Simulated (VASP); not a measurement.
# Ga2Sb (P6/mmm) in VASP: single point with PBE

Aim: the single point of Ga2Sb with PBE.

Program: VASP 6.6.1. These are calculated values, not measurements. Logs are shortened: lines on timing, memory, paths and dates and some standing lists are left out, and cuts for length are marked.

### 1 The cell of the first run

It takes space group P6/mmm (No. 191, hexagonal). Conventional cell: a = 3.932 Å, b = 3.932 Å, c = 4.491 Å, α = 90.00°, β = 90.00°, γ = 120.00°. Within 3.0 Å of Ga (site symmetry -6m2) lie 3 Ga at 2.27 Å. Sb (site symmetry 6/mmm) has 12 Ga at 3.19 Å and 6 Sb at 3.93 Å within 4.2 Å.

### 2 Single point, PBE

The input, INCAR:

```
PREC     = Accurate       # precision mode
ENCUT    = 500            # plane-wave cutoff, eV
EDIFF    = 1E-6           # SCF threshold, eV
ISMEAR   = -1             # smearing method
SIGMA    = 0.1            # smearing width, eV
LREAL    = False          # projectors in reciprocal space
LASPH    = True           # aspherical terms in the spheres
NELM     = 120            # most SCF steps
ALGO     = Normal         # electronic algorithm
ISIF     = 2              # what is computed and relaxed
LWAVE    = False          # write WAVECAR
LCHARG   = True           # write CHGCAR
GGA      = PE             # functional
LELF     = True           # ELF
LVHAR    = True         
NBANDS   = 22             # bands
GGA_COMPAT= False
```

The input, KPOINTS:

```
Automatic mesh
0
Gamma
  10 10 8
```

The input, POSCAR:

```
Ga2Sb
1.0
    3.9316292354     -0.0000002887      0.0000000000
   -1.9658143677      3.4048909405      0.0000000000
    0.0000000000      0.0000000000      4.4914030000
Ga Sb
2 1
Direct
    0.3333333333      0.6666666667      0.5000000000
    0.6666666667      0.3333333333      0.5000000000
    0.0000000000      0.0000000000      0.0000000000
```

Potentials or basis: VASP PAW PBE potentials, release 64 (Ga_d, Sb).

On the command line:

```bash
cat potpaw_PBE.64/Ga_d/POTCAR potpaw_PBE.64/Sb/POTCAR > POTCAR
mpirun -np 1 vasp_std > vasp.out
```

OUTCAR:

```text
PREC = Accurate
   ENCUT = 500
   EDIFF = 1E-6
   ISMEAR = -1
   LREAL = False
   LASPH = True
   NELM = 120
   ISIF = 2
   GGA = PE

 ion  position               nearest neighbor table
   1  0.333  0.667  0.500-   2 2.27   2 2.27   2 2.27   3 3.19   3 3.19   3 3.19   3 3.19   3 3.19
                             3 3.19
   2  0.667  0.333  0.500-   1 2.27   1 2.27   1 2.27   3 3.19   3 3.19   3 3.19   3 3.19   3 3.19
                             3 3.19
   3  0.000  0.000  0.000-   1 3.19   2 3.19   1 3.19   2 3.19   2 3.19   2 3.19   1 3.19   1 3.19
                             2 3.19   2 3.19   1 3.19   1 3.19

  LATTYP: Found a hexagonal cell.
 ALAT       =     3.9316292354
 C/A-ratio  =     1.1423770481

  Lattice vectors:

 A1 = (   3.9316292354,  -0.0000002887,   0.0000000000)
 A2 = (  -1.9658143677,   3.4048909405,   0.0000000000)
 A3 = (   0.0000000000,   0.0000000000,   4.4914030000)

Analysis of symmetry for initial positions (statically):
=====================================================================
 Subroutine PRICEL returns:
 Original cell was already a primitive cell.

 Routine SETGRP: Setting up the symmetry group for a
 hexagonal supercell.

 Subroutine GETGRP returns: Found 24 space group operations
 (whereof 24 operations were pure point group operations)
 out of a pool of 24 trial point group operations.

The static configuration has the point symmetry D_6h.

Analysis of symmetry for dynamics (positions and initial velocities):
=====================================================================
 Subroutine PRICEL returns:
 Original cell was already a primitive cell.

 Routine SETGRP: Setting up the symmetry group for a
 hexagonal supercell.

 Subroutine GETGRP returns: Found 24 space group operations
 (whereof 24 operations were pure point group operations)
 out of a pool of 24 trial point group operations.

The dynamic configuration has the point symmetry D_6h.

 Subroutine INISYM returns: Found 24 space group operations
 (whereof 24 operations are pure point group operations),
 and found     1 'primitive' translations

----------------------------------------------------------------------------------------

                                     Primitive cell

  volume of cell :      60.1254

  direct lattice vectors                    reciprocal lattice vectors
     3.931629235 -0.000000289  0.000000000     0.254347494  0.146847569  0.000000000
    -1.965814368  3.404890941  0.000000000     0.000000022  0.293695176  0.000000000
     0.000000000  0.000000000  4.491403000     0.000000000  0.000000000  0.222647578

  length of vectors
     3.931629235  3.931629235  4.491403000     0.293695176  0.293695176  0.222647578

  position of ions in fractional coordinates (direct lattice)
     0.333333333  0.666666667  0.500000000
     0.666666667  0.333333333  0.500000000
     0.000000000  0.000000000  0.000000000

  ion indices of the primitive-cell ions
   primitive index   ion index
                 1           1
                 2           2
                 3           3

----------------------------------------------------------------------------------------

 KPOINTS: Automatic mesh

Automatic generation of k-mesh.
 Grid dimensions read from file:
 generate k-points for:   10   10    8

 Generating k-lattice:

  Cartesian coordinates                     Fractional coordinates (reciprocal lattice)
     0.025434749  0.014684757  0.000000000     0.100000000  0.000000000  0.000000000
     0.000000002  0.029369518  0.000000000     0.000000000  0.100000000  0.000000000
     0.000000000  0.000000000  0.027830947     0.000000000  0.000000000  0.125000000

  Length of vectors
     0.029369518  0.029369518  0.027830947

  Shift w.r.t. Gamma in fractional coordinates (k-lattice)
     0.000000000  0.000000000  0.000000000

 Subroutine IBZKPT returns following result:
 ===========================================

 Found     70 irreducible k-points:

 Following reciprocal coordinates:
            Coordinates               Weight
  0.000000  0.000000  0.000000      1.000000
  0.100000 -0.000000  0.000000      6.000000
  0.200000 -0.000000  0.000000      6.000000
  0.300000 -0.000000  0.000000      6.000000
  0.400000 -0.000000  0.000000      6.000000
  0.500000 -0.000000  0.000000      3.000000
[... 16 lines left out ...]
  0.300000  0.100000  0.125000     24.000000
  0.400000  0.100000  0.125000     24.000000
 [... further k-points ...]
   k-points           NKPTS =     70   k-points in BZ     NKDIM =     70   number of bands    NBANDS=     22
   number of dos      NEDOS =    301   number of ions     NIONS =      3
   total plane-waves  NPLWV =  32400
   dimension x,y,z NGX =    30 NGY =   30 NGZ =   36
   dimension x,y,z NGXF=    60 NGYF=   60 NGZF=   72
   ions per type =               2   1
   NGX,Y,Z   is equivalent  to a cutoff of  12.69, 12.69, 13.33 a.u.
   NGXF,Y,Z  is equivalent  to a cutoff of  25.37, 25.37, 26.65 a.u.
 SYSTEM =  unknown system
   PREC   = accura    normal or accurate (medium, high low for compatibility)
   ISTART =      0    job   : 0-new  1-cont  2-samecut
   ICHARG =      2    charge: 1-file 2-atom 10-const
   ISPIN  =      1    spin polarized calculation?
   LNONCOLLINEAR =      F non collinear calculations
   LSORBIT =      F    spin-orbit coupling
   LASPH  =      T    aspherical Exc in radial PAW
   ENCUT  =  500.0 eV  36.75 Ry    6.06 a.u.   7.17  7.17  8.19*2*pi/ulx,y,z
   NELM   =    120;   NELMIN=  2; NELMDL= -5     # of ELM steps
   EDIFF  = 0.1E-05   stopping-criterion for ELM
   LREAL  =      F    real-space projection
   EDIFFG = 0.1E-04   stopping-criterion for IOM
   NSW    =      0    number of steps for IOM
   IBRION =     -1    ionic relax: 0-MD 1-quasi-New 2-CG
   NFREE  =      0    steps in history (QN), initial steepest desc. (CG)
   ISIF   =      2    stress and relaxation
   ISYM   =      2    0-nonsym 1-usesym 2-fastsym
   POTIM  = 0.5000    time-step for ionic-motion
   TEBEG  =    0.0;   TEEND  =   0.0 temperature during run
   PSTRESS=    0.0 pullay stress
   NELECT =      31.0000    total number of electrons
   NUPDOWN=      -1.0000    fix difference up-down
   EMIN   =  10.00;   EMAX   =-10.00  energy-range for DOS
   EFERMI =   0.00;   METHOD = LEGACY
   ISMEAR =    -1;   SIGMA  =   0.10  broadening in eV -4-tet -1-fermi 0-gaus
   EFERMI_NEDOS =   21; number of points for ismear=-14 and -15
   IALGO  =     38    algorithm
   IMIX   =      4    mixing-type and parameters
     AMIX     =   0.40;   BMIX     =  1.00
     AMIX_MAG =   1.60;   BMIX_MAG =  1.00
  volume/ion in A,a.u.               =      20.04       135.25
  Fermi-wavevector in a.u.,A,eV,Ry     =   1.312732  2.480704 23.446455  1.723266
  Thomas-Fermi vector in A             =   2.443104
   LORBIT       =      0    0 simple, 1 ext, 2 COOP (PROOUT), +10 PAW based schemes
   GGA     = PE    functional components
   LHFCALC =     F    Hartree Fock is set to
   AEXX    =    0.0000 exact exchange contribution
   IVDW    =     0    specifies the selected vdW correction
   LEPSILON=     F    determine dielectric tensor
   LRPA    =     F    only Hartree local field effects (RPA)
 non-spin polarized calculation
  energy-cutoff  :      500.00
  volume of cell :       60.13
 maximum number of plane-waves:      1550
 NGX is ok and might be reduce to    30

 number of electron      31.0000012 magnetization

 Free energy of the ion-electron system (eV)
  ---------------------------------------------------
  ext. energy  EPLUGINS =         0.00000000
  ---------------------------------------------------
  free energy    TOTEN  =        -8.63676893 eV

  energy without entropy =       -8.59487863  energy(sigma->0) =       -8.61582378

 E-fermi :   7.4724     XC(G=0): -10.9243

 val. band max:        7.4420456982   @ k =   0.1000   0.1000   0.3750
 cond. band min:       7.4795413094   @ k =   0.5000  -0.0000   0.0000
 fundamental gap:      0.0374956112
 Fermi energy:         7.4723559574

 k-point     1 :       0.0000    0.0000    0.0000
  band No.  band energies     occupation
      1      -8.1237      2.00000
      2      -7.9322      2.00000
      3      -7.9322      2.00000
      4      -7.9008      2.00000
      5      -7.9008      2.00000
      6      -7.6577      2.00000
[... 14 lines left out ...]
     21      15.0407      0.00000
     22      15.0407      0.00000

 k-point     2 :       0.1000   -0.0000    0.0000
  band No.  band energies     occupation
      1      -8.1217      2.00000
      2      -7.9809      2.00000
      3      -7.9736      2.00000
      4      -7.9066      2.00000
      5      -7.8960      2.00000
      6      -7.6132      2.00000
[... 14 lines left out ...]
     21      14.4017      0.00000
     22      14.7769      0.00000

 k-point     3 :       0.2000   -0.0000    0.0000
  band No.  band energies     occupation
      1      -8.1363      2.00000
      2      -8.0647      2.00000
      3      -8.0273      2.00000
      4      -7.9212      2.00000
      5      -7.8832      2.00000
      6      -7.5480      2.00000
[... 14 lines left out ...]
     21      13.7610      0.00000
     22      14.7096      0.00000

 k-point     4 :       0.3000   -0.0000    0.0000
  band No.  band energies     occupation
      1      -8.1919      2.00000
      2      -8.1363      2.00000
      3      -8.0285      2.00000
      4      -7.9382      2.00000
      5      -7.8669      2.00000
      6      -7.5542      2.00000
[... 14 lines left out ...]
     21      14.9226      0.00000
     22      15.5053      0.00000

 k-point     5 :       0.4000   -0.0000    0.0000
  band No.  band energies     occupation
      1      -8.2421      2.00000
      2      -8.1821      2.00000
      3      -8.0135      2.00000
      4      -7.9511      2.00000
      5      -7.8531      2.00000
      6      -7.5807      2.00000
[... 417 lines left out ...]
 k-point    22 :       0.2000    0.1000    0.1250
  band No.  band energies     occupation
      1      -8.1890      2.00000
      2      -8.0827      2.00000
      3      -8.0423      2.00000
      4      -7.9392      2.00000
      5      -7.8668      2.00000
      6      -7.5488      2.00000
[... 14 lines left out ...]
     21      13.5623      0.00000
     22      15.9938      0.00000

 k-point    23 :       0.3000    0.1000    0.1250
  band No.  band energies     occupation
      1      -8.2556      2.00000
      2      -8.1283      2.00000
      3      -8.0263      2.00000
      4      -7.9581      2.00000
      5      -7.8457      2.00000
      6      -7.5825      2.00000
[... 14 lines left out ...]
     21      14.5905      0.00000
     22      15.9467      0.00000

 k-point    24 :       0.4000    0.1000    0.1250
  band No.  band energies     occupation
      1      -8.2940      2.00000
      2      -8.1534      2.00000
      3      -8.0130      2.00000
      4      -7.9694      2.00000
      5      -7.8313      2.00000
      6      -7.6043      2.00000
[... 14 lines left out ...]
     21      15.7332      0.00000
     22      16.4698      0.00000

 [... further k-points ...]

------------------------ aborting loop because EDIFF is reached ----------------------------------------

  FORCE on cell =-STRESS in cart. coord.  units (eV):
  Direction    XX          YY          ZZ          XY          YZ          ZX
  --------------------------------------------------------------------------------------
  -------------------------------------------------------------------------------------
  Total        7.7924858      7.7924858      1.4572582     -0.0000000      0.0000000     -0.0000000
  in kB      207.6485175    207.6485175     38.8319606     -0.0000000      0.0000000     -0.0000000
  external PRESSURE =     151.3763318 kB  Pullay stress =       0.0000000 kB

 VOLUME and BASIS-vectors are now :
 -----------------------------------------------------------------------------
  energy-cutoff  :      500.00
  volume of cell :       60.13
      direct lattice vectors                 reciprocal lattice vectors
     3.931629235 -0.000000289  0.000000000     0.254347494  0.146847569  0.000000000
    -1.965814368  3.404890941  0.000000000     0.000000022  0.293695176  0.000000000
     0.000000000  0.000000000  4.491403000     0.000000000  0.000000000  0.222647578

 POSITION                                       TOTAL-FORCE (eV/Angst)
 -----------------------------------------------------------------------------------
      0.00000      2.26993      2.24570         0.000000     -0.000000     -0.000000
      1.96581      1.13496      2.24570        -0.000000      0.000000      0.000000
      0.00000      0.00000      0.00000         0.000000     -0.000000      0.000000
 -----------------------------------------------------------------------------------
    total drift:                                0.000000      0.000000      0.000000

  FREE ENERGIE OF THE ION-ELECTRON SYSTEM (eV)
  ---------------------------------------------------
  free  energy   TOTEN  =        -8.6367689265 eV

  energy  without entropy=       -8.5948786295  energy(sigma->0) =       -8.61582378
```

Wall time 70 s (1 thread of Intel Xeon 8481C, shared host); peak memory 0.23 GiB.

Results:

```
Free energy            : -8.6368 eV
Pressure               : 15.1 GPa
Band gap on the k mesh : zero (an odd number of electrons rules out a gap without spin polarisation)
```

Caveat: the stress differs along the axes, from 4 to 21 GPa; spin-orbit coupling is left out, which moves the levels of the heavy elements.

The gap in the log of VASP goes by the Fermi energy; the results here count the filled bands.